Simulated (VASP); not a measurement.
## Zn4O7 (a cell with a defect): single point with PBE

System: Zn4O7 (a cell with a defect).

```
Zn O
1.0
     4.94893    0.00000    0.00000
     0.00000    4.94893    0.00000
     0.00000    0.00000    4.94893
Zn O
4 7
Cartesian
  0.0000 2.4745 2.4745
  2.4745 2.4745 0.0000
  2.4745 0.0000 2.4745
  0.0000 0.0000 0.0000
  0.4314 4.5176 2.0431
  4.5176 2.0431 0.4314
  2.9058 2.9058 2.9058
  2.0431 2.0431 2.0431
  0.4314 2.9058 4.5176
  4.5176 0.4314 2.9058
  2.3840 4.5802 0.3688
```

This cell differs from its parent crystal: atoms taken out, atom 11 moved 0.250 of the way to it and -0.375 Å across, host rigid.

```
Program             : VASP 6.6.1
Task                : single point
Functional          : PBE
Potentials or basis : VASP PAW PBE potentials, release 64 (Zn, O)
Cutoff              : 520 eV
k mesh              : 4 × 4 × 4
Occupations         : gaussian, width 0.05 eV
Spin                : no spin polarisation
```

```
Pressure               : -4.1 GPa
Largest force          : 1.199 eV/Å
Band gap on the k mesh : 1.51 eV
```

Forces on the atoms (eV/Å):
```
Zn   0.007  0.106 -0.041
Zn   0.061  1.127  0.403
Zn   0.075 -0.380 -1.100
Zn   0.132 -0.323  0.328
O   -0.190  0.040  0.057
O   -0.406 -0.501 -0.054
O    0.021  0.060  0.322
O   -0.062 -0.555  0.139
O   -0.033 -0.272 -0.227
O   -0.426  0.124  0.782
O    0.820  0.575 -0.610
```

Stress tensor (GPa, compression positive):
```
-4.09  2.89 -3.23
 2.89 -4.20  2.25
-3.23  2.25 -3.96
```

Levels at points of the mesh, in eV from the valence-band top:
| k point | band 42 | band 43 | band 44 | band 45 | band 46 | band 47 | band 48 | band 49 |
| --- | --- | --- | --- | --- | --- | --- | --- | --- |
| (0.00, 0.00, 0.00) | -1.05 | -0.28 | -0.06 | -0.02 | 1.51 | 3.31 | 3.42 | 3.52 |
| (0.50, 0.00, 0.00) | -1.16 | -0.83 | -0.37 | -0.01 | 2.02 | 2.78 | 3.36 | 4.02 |
| (0.00, 0.50, 0.00) | -1.03 | -0.97 | -0.38 | -0.04 | 2.06 | 2.94 | 3.27 | 4.20 |
| (0.00, 0.00, 0.50) | -1.11 | -0.93 | -0.39 | 0.00 | 2.02 | 2.82 | 3.30 | 4.27 |
| (0.50, 0.50, 0.00) | -1.30 | -1.08 | -0.48 | -0.43 | 2.69 | 2.74 | 3.14 | 4.25 |
| (0.00, 0.50, 0.50) | -1.19 | -1.05 | -0.53 | -0.33 | 2.67 | 2.87 | 3.04 | 4.11 |
| (0.50, 0.00, 0.50) | -1.36 | -1.09 | -0.55 | -0.38 | 2.70 | 2.94 | 3.09 | 4.19 |
| (0.50, 0.50, 0.50) | -1.88 | -0.85 | -0.79 | -0.69 | 3.37 | 3.48 | 3.52 | 3.74 |

Wall time 8.7 min on 1 thread of Oxide Virtual Turin-like Processor, with other jobs on the host, peak memory 0.3 GiB.

Caveat: the cell differs from its parent crystal (atoms taken out, atom 11 moved 0.250 of the way to it and -0.375 Å across, host rigid).
